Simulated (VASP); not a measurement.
# LiH20ClO10 in VASP: further runs

Runs on LiH20ClO10. Level: PBE+D3(BJ). Tasks: single point.

Program: VASP 6.6.1. These are calculated values, not measurements. Logs are shortened: lines on timing, memory, paths and dates and some standing lists are left out, and cuts for length are marked.

## 1. The cell of the first run

The cell holds a disordered packing, 32 atoms: a = 7.007 Å, b = 7.007 Å, c = 7.007 Å, α = 90.00°, β = 90.00°, γ = 90.00°.

## 2. Single point, PBE+D3(BJ)

Contents of INCAR:

```
PREC = Accurate ; ENCUT = 650
EDIFF = 1E-6 ; ISMEAR = -1
SIGMA = 0.05 ; LREAL = Auto
LASPH = T ; NELM = 120
ALGO = Normal ; ISIF = 2
LWAVE = F ; LCHARG = F
GGA = PE ; IVDW = 12
NBANDS = 67 ; GGA_COMPAT = F
```

Contents of KPOINTS:

```
regular mesh
0
Gamma
  1 1 1
```

Contents of POSCAR:

```
LiH20ClO10
1.0
    7.0067960000      0.0000000000      0.0000000000
    0.0000000000      7.0067960000      0.0000000000
    0.0000000000      0.0000000000      7.0067960000
O H Li Cl
10 20 1 1
Direct
    0.3884086250      0.0166409868      0.2948851372
    0.5961069796      0.7202436035      0.4408434326
    1.0249192356      0.4982305750      0.9108585436
    1.0205235032      0.8354460441      0.1241508958
    0.3839415333      0.5905694985      1.0254758380
    0.1748588085      0.5821491021      0.5403611009
    0.2864076534      0.0088770959      0.8197612718
    0.9484648904      0.9059775681      0.5889995941
    1.0618405331      0.2352144975      0.3747219128
    0.5151569990      0.2357853718      0.5689476331
    0.4801624023      0.1136325362      0.2183308890
    0.3156935067      0.0991894155      0.3802165783
    0.5287009926      0.8407123598      0.4076185463
    0.5870871651      0.6395647882      0.3286095385
    1.0547616914      0.5127307831      0.7798571558
    0.9393166292      0.3957300883      0.9521327580
    0.9846155076      0.7276364261      0.0428726625
    0.9379893463      0.9357772083      0.0704744365
    0.2631730680      0.5265744857      1.0017988250
    0.4921793071      0.5053236886      0.9932785256
    0.1031427203      0.7000917395      0.5421308113
    0.3040191266      0.6361538141      0.5198096248
    0.3898358108      0.0572158801      0.7434924607
    0.1727465735     -0.0466261612      0.7538538299
    0.9952052265      1.0013706693      0.4867274572
    0.8331482749      0.8434525566      0.5290149735
    1.0981624126      0.3341898351      0.4726839486
    0.9328229336      0.2730491940      0.3288664320
    0.4736829786      0.3500173260      0.5029260164
    0.6502115946      0.2276789563      0.5272738067
    0.3332621643      0.8688279208      1.0738717097
    0.7063856290      0.2325171162      0.1306874069
```

Potentials or basis: VASP PAW PBE potentials, release 64 (O, H, Li_sv, Cl).

Command:

```console
> cat potpaw_PBE.64/O/POTCAR potpaw_PBE.64/H/POTCAR potpaw_PBE.64/Li_sv/POTCAR potpaw_PBE.64/Cl/POTCAR > POTCAR
> mpirun -np 1 vasp_gam > vasp.out
```

OUTCAR:

```text
PREC = Accurate
   ENCUT = 650
   EDIFF = 1E-6
   ISMEAR = -1
   LREAL = Auto
   LASPH = T
   NELM = 120
   ISIF = 2
   GGA = PE
   IVDW = 12
 IVDW          = 12

 ion  position               nearest neighbor table
   1  0.388  0.017  0.295-  12 0.98  11 1.08  31 1.90
   2  0.596  0.720  0.441-  14 0.97  13 0.99
   3  0.025  0.498  0.911-  15 0.95  16 0.98
   4  0.021  0.835  0.124-  17 0.98  18 0.98  31 2.23
   5  0.384  0.591  0.025-  19 0.97  20 0.99  31 2.01
   6  0.175  0.582  0.540-  21 0.97  22 0.99
   7  0.286  0.009  0.820-  23 0.96  24 1.00  31 2.06
   8  0.948  0.906  0.589-  26 1.01  25 1.03
   9  0.062  0.235  0.375-  28 1.00  27 1.01
  10  0.515  0.236  0.569-  29 0.97  30 0.99
  11  0.480  0.114  0.218-   1 1.08
  12  0.316  0.099  0.380-   1 0.98
  13  0.529  0.841  0.408-   2 0.99
  14  0.587  0.640  0.329-   2 0.97
  15  0.055  0.513  0.780-   3 0.95
  16  0.939  0.396  0.952-   3 0.98
[... 12 lines left out ...]
  29  0.474  0.350  0.503-  10 0.97
  30  0.650  0.228  0.527-  10 0.99
  31  0.333  0.869  0.074-   1 1.90   5 2.01   7 2.06   4 2.23
  32  0.706  0.233  0.131-

  LATTYP: Found a simple cubic cell.
 ALAT       =     7.0067960000

  Lattice vectors:

 A1 = (   7.0067960000,   0.0000000000,   0.0000000000)
 A2 = (   0.0000000000,   7.0067960000,   0.0000000000)
 A3 = (   0.0000000000,   0.0000000000,   7.0067960000)

Analysis of symmetry for initial positions (statically):
=====================================================================
 Subroutine PRICEL returns:
 Original cell was already a primitive cell.

 Routine SETGRP: Setting up the symmetry group for a
 simple cubic supercell.

 Subroutine GETGRP returns: Found  1 space group operations
 (whereof  1 operations were pure point group operations)
 out of a pool of 48 trial point group operations.

The static configuration has the point symmetry C_1 .

Analysis of symmetry for dynamics (positions and initial velocities):
=====================================================================
 Subroutine PRICEL returns:
 Original cell was already a primitive cell.

 Routine SETGRP: Setting up the symmetry group for a
 simple cubic supercell.

 Subroutine GETGRP returns: Found  1 space group operations
 (whereof  1 operations were pure point group operations)
 out of a pool of 48 trial point group operations.

The dynamic configuration has the point symmetry C_1 .

 Subroutine INISYM returns: Found  1 space group operations
 (whereof  1 operations are pure point group operations),
 and found     1 'primitive' translations

----------------------------------------------------------------------------------------

                                     Primitive cell

  volume of cell :     344.0000

  direct lattice vectors                    reciprocal lattice vectors
     7.006796000  0.000000000  0.000000000     0.142718584  0.000000000  0.000000000
     0.000000000  7.006796000  0.000000000     0.000000000  0.142718584  0.000000000
     0.000000000  0.000000000  7.006796000     0.000000000  0.000000000  0.142718584

  length of vectors
     7.006796000  7.006796000  7.006796000     0.142718584  0.142718584  0.142718584

  position of ions in fractional coordinates (direct lattice)
     0.388408625  0.016640987  0.294885137
     0.596106980  0.720243604  0.440843433
     0.024919236  0.498230575  0.910858544
     0.020523503  0.835446044  0.124150896
     0.383941533  0.590569499  0.025475838
     0.174858808  0.582149102  0.540361101
[... 24 lines left out ...]
     0.333262164  0.868827921  0.073871710
     0.706385629  0.232517116  0.130687407

  ion indices of the primitive-cell ions
   primitive index   ion index
                 1           1
                 2           2
                 3           3
                 4           4
                 5           5
                 6           6
[... 24 lines left out ...]
                31          31
                32          32

----------------------------------------------------------------------------------------

 KPOINTS: regular mesh

Automatic generation of k-mesh.
 Grid dimensions read from file:
 generate k-points for:    1    1    1

 Generating k-lattice:

  Cartesian coordinates                     Fractional coordinates (reciprocal lattice)
     0.142718584  0.000000000  0.000000000     1.000000000  0.000000000  0.000000000
     0.000000000  0.142718584  0.000000000     0.000000000  1.000000000  0.000000000
     0.000000000  0.000000000  0.142718584     0.000000000  0.000000000  1.000000000

  Length of vectors
     0.142718584  0.142718584  0.142718584

  Shift w.r.t. Gamma in fractional coordinates (k-lattice)
     0.000000000  0.000000000  0.000000000

 Subroutine IBZKPT returns following result:
 ===========================================

 Found      1 irreducible k-points:

 Following reciprocal coordinates:
            Coordinates               Weight
  0.000000  0.000000  0.000000      1.000000
   k-points           NKPTS =      1   k-points in BZ     NKDIM =      1   number of bands    NBANDS=     67
   number of dos      NEDOS =    301   number of ions     NIONS =     32
   total plane-waves  NPLWV = 216000
   dimension x,y,z NGX =    60 NGY =   60 NGZ =   60
   dimension x,y,z NGXF=   120 NGYF=  120 NGZF=  120
   ions per type =              10  20   1   1
   NGX,Y,Z   is equivalent  to a cutoff of  14.24, 14.24, 14.24 a.u.
   NGXF,Y,Z  is equivalent  to a cutoff of  28.47, 28.47, 28.47 a.u.
 SYSTEM =  unknown system
   PREC   = accura    normal or accurate (medium, high low for compatibility)
   ISTART =      0    job   : 0-new  1-cont  2-samecut
   ICHARG =      2    charge: 1-file 2-atom 10-const
   ISPIN  =      1    spin polarized calculation?
   LNONCOLLINEAR =      F non collinear calculations
   LSORBIT =      F    spin-orbit coupling
   LASPH  =      T    aspherical Exc in radial PAW
   ENCUT  =  650.0 eV  47.77 Ry    6.91 a.u.  14.57 14.57 14.57*2*pi/ulx,y,z
   NELM   =    120;   NELMIN=  2; NELMDL= -5     # of ELM steps
   EDIFF  = 0.1E-05   stopping-criterion for ELM
   LREAL  =      T    real-space projection
   EDIFFG = 0.1E-04   stopping-criterion for IOM
   NSW    =      0    number of steps for IOM
   IBRION =     -1    ionic relax: 0-MD 1-quasi-New 2-CG
   NFREE  =      0    steps in history (QN), initial steepest desc. (CG)
   ISIF   =      2    stress and relaxation
   ISYM   =      2    0-nonsym 1-usesym 2-fastsym
   POTIM  = 0.5000    time-step for ionic-motion
   TEBEG  =    0.0;   TEEND  =   0.0 temperature during run
   PSTRESS=    0.0 pullay stress
   NELECT =      90.0000    total number of electrons
   NUPDOWN=      -1.0000    fix difference up-down
   EMIN   =  10.00;   EMAX   =-10.00  energy-range for DOS
   EFERMI =   0.00;   METHOD = LEGACY
   ISMEAR =    -1;   SIGMA  =   0.05  broadening in eV -4-tet -1-fermi 0-gaus
   EFERMI_NEDOS =   21; number of points for ismear=-14 and -15
   IALGO  =     38    algorithm
   IMIX   =      4    mixing-type and parameters
     AMIX     =   0.40;   BMIX     =  1.00
     AMIX_MAG =   1.60;   BMIX_MAG =  1.00
  volume/ion in A,a.u.               =      10.75        72.54
  Fermi-wavevector in a.u.,A,eV,Ry     =   1.047055  1.978647 14.916398  1.096324
  Thomas-Fermi vector in A             =   2.181919
   LORBIT       =      0    0 simple, 1 ext, 2 COOP (PROOUT), +10 PAW based schemes
   GGA     = PE    functional components
   LHFCALC =     F    Hartree Fock is set to
   AEXX    =    0.0000 exact exchange contribution
   IVDW    =    12    specifies the selected vdW correction
   LEPSILON=     F    determine dielectric tensor
   LRPA    =     F    only Hartree local field effects (RPA)
 non-spin polarized calculation
  energy-cutoff  :      650.00
  volume of cell :      344.00
 maximum number of plane-waves:      6519
 NGX is ok and might be reduce to    60

 number of electron      90.0000011 magnetization

 Free energy of the ion-electron system (eV)
  ---------------------------------------------------
  ext. energy  EPLUGINS =         0.00000000
  ---------------------------------------------------
  free energy    TOTEN  =      -153.12295433 eV

  energy without entropy =     -153.12295433  energy(sigma->0) =     -153.12295433

 E-fermi :  -1.9701     XC(G=0):  -6.8919

 val. band max:       -3.3424177826   @ k =   0.0000   0.0000   0.0000
 cond. band min:       1.2216530463   @ k =   0.0000   0.0000   0.0000
 fundamental gap:      4.5640708289
 Fermi energy:        -1.9700524749

 k-point     1 :       0.0000    0.0000    0.0000
  band No.  band energies     occupation
      1     -45.5838      2.00000
      2     -22.3805      2.00000
      3     -22.2585      2.00000
      4     -22.0788      2.00000
      5     -21.9945      2.00000
      6     -21.6480      2.00000
[... 49 lines left out ...]
     56       6.3237      0.00000
     57       6.5398      0.00000
 [bands above 57 left out]

------------------------ aborting loop because EDIFF is reached ----------------------------------------

 Edisp (eV)   -1.30332

 E8    (eV) :    -0.3012

  FORCE on cell =-STRESS in cart. coord.  units (eV):
  Direction    XX          YY          ZZ          XY          YZ          ZX
  --------------------------------------------------------------------------------------
  -------------------------------------------------------------------------------------
  Total      -5.03501    -2.27902    -0.16196    -1.79834     2.09165     0.58165
  in kB     -23.45054   -10.61450    -0.75434    -8.37576     9.74184     2.70905
  external pressure =      -11.61 kB  Pullay stress =        0.00 kB

 VOLUME and BASIS-vectors are now :
 -----------------------------------------------------------------------------
  energy-cutoff  :      650.00
  volume of cell :      344.00
      direct lattice vectors                 reciprocal lattice vectors
     7.006796000  0.000000000  0.000000000     0.142718584  0.000000000  0.000000000
     0.000000000  7.006796000  0.000000000     0.000000000  0.142718584  0.000000000
     0.000000000  0.000000000  7.006796000     0.000000000  0.000000000  0.142718584

 POSITION                                       TOTAL-FORCE (eV/Angst)
 -----------------------------------------------------------------------------------
      2.72150      0.11660      2.06620         1.225160      0.610349     -1.456828
      4.17680      5.04660      3.08890        -0.060025      0.026427      0.528429
      0.17460      3.49100      6.38220        -0.066272      0.421758      2.331669
      0.14380      5.85380      0.86990        -0.314147      0.435255     -0.504481
      2.69020      4.13800      0.17850         1.501475      0.462758      0.313224
      1.22520      4.07900      3.78620         1.272261     -0.256667      0.104146
[... 24 lines left out ...]
      2.33510      6.08770      0.51760        -0.783339     -0.103349     -0.375964
      4.94950      1.62920      0.91570         0.125316      0.365423     -0.350493
 -----------------------------------------------------------------------------------
    total drift:                                0.000741     -0.004674      0.001139

  FREE ENERGIE OF THE ION-ELECTRON SYSTEM (eV)
  ---------------------------------------------------
  free  energy   TOTEN  =      -154.4262725376 eV

  energy  without entropy=     -154.4262725376  energy(sigma->0) =     -154.42627254
```

It took 1.9 min on 1 thread of Intel Xeon (Emerald Rapids), shared host; peak memory 0.45 GiB.

Results:

| Property | Result |
| --- | --- |
| Free energy | -154.4263 eV |
| Pressure | -1.2 GPa |
| Largest force | 2.370 eV/Å |
| Band gap on the k mesh | 4.56 eV |
| Dispersion energy per atom | -0.041 eV |

Forces on the atoms (eV/Å):
```
O    1.225  0.610 -1.457
O   -0.060  0.026  0.528
O   -0.066  0.422  2.332
O   -0.314  0.435 -0.504
O    1.501  0.463  0.313
O    1.272 -0.257  0.104
O   -1.099 -0.931  1.330
O   -0.114  0.470 -1.594
O   -0.041  0.579  1.257
O    1.058  0.322  0.277
H   -0.823 -1.187  1.346
H   -0.142 -0.168 -0.364
H   -0.100  0.031 -0.332
H    0.104  0.029 -0.310
H    0.109 -0.390 -1.708
H   -0.048 -0.121 -0.574
H    0.213 -0.628 -0.014
H    0.312  0.152  0.485
H   -0.565 -0.561 -0.246
H   -0.815  0.238  0.208
H   -1.200  0.873 -0.051
H   -0.092 -0.622  0.181
H   -0.033  0.297 -1.005
H    1.084  0.663 -0.103
H   -0.620 -0.706  1.060
H    0.721  0.294  0.427
H   -0.331 -0.392 -0.998
H    0.457 -0.231 -0.228
H   -0.194  0.243  0.115
H   -0.740 -0.218  0.250
Li  -0.783 -0.103 -0.376
Cl   0.125  0.365 -0.350
```

Levels at points of the mesh, in eV from the valence-band top:
| k point | band 42 | band 43 | band 44 | band 45 | band 46 | band 47 | band 48 | band 49 |
| --- | --- | --- | --- | --- | --- | --- | --- | --- |
| (0.00, 0.00, 0.00) | -0.26 | -0.10 | -0.02 | 0.00 | 4.56 | 7.15 | 7.56 | 7.80 |

Caveat: the k points lie up to 0.90 Å⁻¹ apart.

## 3. Single point, PBE+D3(BJ)

Contents of INCAR:

```
  ALGO = Normal
  EDIFF = 1E-6
  ENCUT = 650
  GGA = PE
  GGA_COMPAT = F
  ISIF = 2
  ISMEAR = -1
  IVDW = 12
  LASPH = T
  LCHARG = F
  LREAL = Auto
  LWAVE = F
  NBANDS = 67
  NELM = 120
  PREC = Accurate
  SIGMA = 0.05
```

Contents of KPOINTS:

```
k-points
0
Gamma
  1 1 1
```

Contents of POSCAR:

```
LiH20ClO10
1.0
    7.0067960000      0.0000000000      0.0000000000
    0.0000000000      7.0067960000      0.0000000000
    0.0000000000      0.0000000000      7.0067960000
O H Li Cl
10 20 1 1
Direct
    0.3804591999     -0.0303134271      0.2172462278
    0.5840187155      0.7751759863      0.4779217206
    1.0134589333      0.5226639965      0.9648489838
    1.0040823224      0.8707831654      0.1391220752
    0.3833706590      0.6026006751      1.0564457706
    0.1815237664      0.5888996911      0.5420451801
    0.3087002961      0.0390478044      0.7562086865
    0.9397305131      0.9051640721      0.5844040557
    1.0283587534      0.2250101187      0.4078611679
    0.5196526344      0.2762175465      0.5352089600
    0.4749674459      0.0630673420      0.1712052128
    0.2643433604      0.0531341286      0.2463608188
    0.5063798061      0.8330769156      0.3788750236
    0.6419767323      0.6666385035      0.4245021548
    1.0064799946      0.5216364227      0.8235718580
    0.8927190117      0.4568136421      1.0160849552
    0.9797630757      0.7317324495      0.0917252336
    0.9038510612      0.9579842199      0.0924388265
    0.2798568704      0.5102902953      1.0523354754
    0.5031686380      0.5339244927      1.0730296701
    0.1114489419      0.7093541756      0.5611409266
    0.3193756462      0.5948938716      0.5539479100
    0.3731377366      0.1623138450      0.7279646789
    0.1733745352      0.0206799227      0.6993067873
    0.9690877257      1.0191962204      0.5051809700
    0.8137813631      0.8507026607      0.5484675164
    1.0725158832      0.3475768383      0.4483932456
    0.9166101025      0.2599333561      0.3329909990
    0.5871157088      0.2898899868      0.4129276776
    0.5266601168      0.1309585722      0.5479680014
    0.3070447605      0.8428959542      0.9734263706
    0.6899159045      0.2807559975      0.1143318572
```

Potentials or basis: VASP PAW PBE potentials, release 64 (O, H, Li_sv, Cl).

Command:

```console
> cat potpaw_PBE.64/O/POTCAR potpaw_PBE.64/H/POTCAR potpaw_PBE.64/Li_sv/POTCAR potpaw_PBE.64/Cl/POTCAR > POTCAR
> mpirun -np 1 vasp_gam > vasp.out
```

Run time: 74 s. Hardware: 1 thread of Intel Xeon (Emerald Rapids), shared host; peak memory 0.46 GiB.

It converged, with:

```yaml
Free_energy: -154.1710 eV
Pressure: -1.0 GPa
Largest_force: 2.319 eV/Å
Band_gap_on_the_k_mesh: 4.44 eV
Dispersion_energy_per_atom: -0.040 eV
```

Forces on the atoms (eV/Å):
```
O   -1.142  1.439 -0.017
O   -0.009  0.641  1.502
O   -1.018 -0.416  0.012
O   -0.316 -1.203 -0.676
O    0.190  0.249 -0.160
O   -0.755 -1.085  0.147
O   -1.416 -0.695  0.005
O    0.425 -0.398  0.502
O   -0.090 -0.720 -0.577
O    0.314 -2.094  0.100
H    0.225  0.247  0.118
H    1.071 -1.144 -0.060
H   -0.625  0.434 -0.704
H    0.572 -1.479 -0.832
H    0.079 -0.021  0.638
H    1.066  0.154 -0.730
H    0.149  1.997  0.138
H    0.314 -0.637  0.002
H   -0.230 -0.195 -0.068
H    0.021 -0.417 -0.056
H    0.380  0.449 -0.238
H   -0.041  0.566  0.069
H   -1.245 -0.526  0.020
H    2.052  0.887  0.615
H   -0.387 -0.212 -0.038
H    0.200  0.655  0.003
H    0.973  1.294  0.810
H   -0.414 -0.287 -0.543
H   -0.101  0.314 -0.141
H   -0.018  1.795 -0.154
Li  -0.270  0.402  0.173
Cl   0.046  0.004  0.137
```

Stress tensor (GPa, compression positive):
```
-1.92  0.10  0.51
 0.10 -1.38  0.12
 0.51  0.12  0.17
```

Levels at points of the mesh, in eV from the valence-band top:
| k point | band 42 | band 43 | band 44 | band 45 | band 46 | band 47 | band 48 | band 49 |
| --- | --- | --- | --- | --- | --- | --- | --- | --- |
| (0.00, 0.00, 0.00) | -0.54 | -0.38 | -0.27 | 0.00 | 4.44 | 7.08 | 7.25 | 7.51 |

Caveat: the k points lie up to 0.90 Å⁻¹ apart.
